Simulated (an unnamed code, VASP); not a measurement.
This is a calculation of Rh for the unnamed code.

Contents of input:

```
crystal:
  lattice:
    - [2.7490655232, 0.0, 0.0]
    - [-1.3745327616, 2.3807605798, 0.0]
    - [0.0, 0.0, 4.4578175964]
  atoms:
    - { symbol: Rh, position: [0.3333333333, 0.6666666667, 0.25] }
    - { symbol: Rh, position: [0.6666666667, 0.3333333333, 0.75] }
hamiltonian:
  xc: hse06
  pseudopotentials: { kind: paw }
kpoints:
  mp_grid: { grid: [6, 6, 4] }
scf:
  occupations: { method: fermi_dirac, width: 0.05 }
output:
  forces: true
  stress: true
  eigenvalues: true
```

Translate it to VASP 6.6.1. Potentials there: VASP PAW PBE potentials, release 64 (Rh_pv).

As run (the cutoff follows the program's own potentials):

The input POSCAR:

```
Rh
1.0
    2.7490655232      0.0000000000      0.0000000000
   -1.3745327616      2.3807605798      0.0000000000
    0.0000000000      0.0000000000      4.4578175964
Rh
2
Direct
    0.3333333333      0.6666666667      0.2500000000
    0.6666666667      0.3333333333      0.7500000000
```

INCAR.step1

```
SYSTEM = Rh
PREC     = Accurate       ! precision mode
ENCUT    = 520            ! plane-wave cutoff, eV
EDIFF    = 1E-5           ! SCF threshold, eV
ISMEAR   = -1             ! smearing method
SIGMA    = 0.05           ! smearing width, eV
LREAL    = .False.        ! projectors in reciprocal space
LASPH    = .True.         ! aspherical terms in the spheres
NELM     = 80             ! most SCF steps
ALGO     = Normal         ! electronic algorithm
ISIF     = 2              ! what is computed and relaxed
LWAVE    = .True.         ! write WAVECAR
GGA      = PE             ! functional
NBANDS   = 22             ! bands
```

INCAR.step2

```
SYSTEM = Rh
PREC     = Accurate       ! precision mode
ENCUT    = 520            ! plane-wave cutoff, eV
EDIFF    = 1E-7           ! SCF threshold, eV
ISMEAR   = -1             ! smearing method
SIGMA    = 0.05           ! smearing width, eV
LREAL    = .False.        ! projectors in reciprocal space
LASPH    = .True.         ! aspherical terms in the spheres
NELM     = 80             ! most SCF steps
ALGO     = Normal         ! electronic algorithm
ISIF     = 2              ! what is computed and relaxed
LWAVE    = .False.        ! write WAVECAR
LCHARG   = .True.         ! write CHGCAR
GGA      = PE             ! functional
LHFCALC  = .True.         ! exact exchange
HFSCREEN = 0.2079         ! screening, 1/A
PRECFOCK = Normal       
LELF     = .True.         ! ELF
LVHAR    = .True.       
ISTART   = 1            
NBANDS   = 22             ! bands
```

Contents of KPOINTS:

```
Automatic mesh
0
Gamma
  6 6 4
  0 0 0
```

Potentials or basis: VASP PAW PBE potentials, release 64 (Rh_pv).

Command:

```console
$ cat potpaw_PBE.64/Rh_pv/POTCAR > POTCAR
$ cp INCAR.step1 INCAR
$ mpirun -np 1 vasp_std > vasp.out
$ cp INCAR.step2 INCAR
$ mpirun -np 1 vasp_std > vasp.out
```

Both were run:

|  | VASP | unnamed code | unnamed code less VASP |
| --- | --- | --- | --- |
| gap on the k mesh at the Fermi level (eV) | none | none | - |
| pressure (GPa) | -17.9 | -18.5 | -0.60 |
| traceless stress, the component that is largest in VASP (GPa) | -4.66 | -4.73 | -0.064 |

A gap of «none» marks a metal or a gap that the smearing closes. VASP's potentials hold 30 valence electrons a cell and the unnamed code's 34, so a difference there can come from the potentials and not from the codes.

The k mesh is coarse, so the values compare programs but aren't converged.

Run times:

|  | unnamed code | VASP |
| --- | --- | --- |
| wall time | 11 s | not given |
| run on | 2 threads | 1 core |
| processor | AMD EPYC 7R13 (Zen 3) | AMD EPYC 7R13 (Zen 3) |
| GPUs | 1 NVIDIA H100 GPU | none |
| launch command | not recorded | `mpirun -np 1 vasp_std > vasp.out` |

Each run was timed once on a host shared with other jobs, which can slow it. A run may also have computed things that aren't shown. The unnamed code was a development build. These times show the scale of the cost.
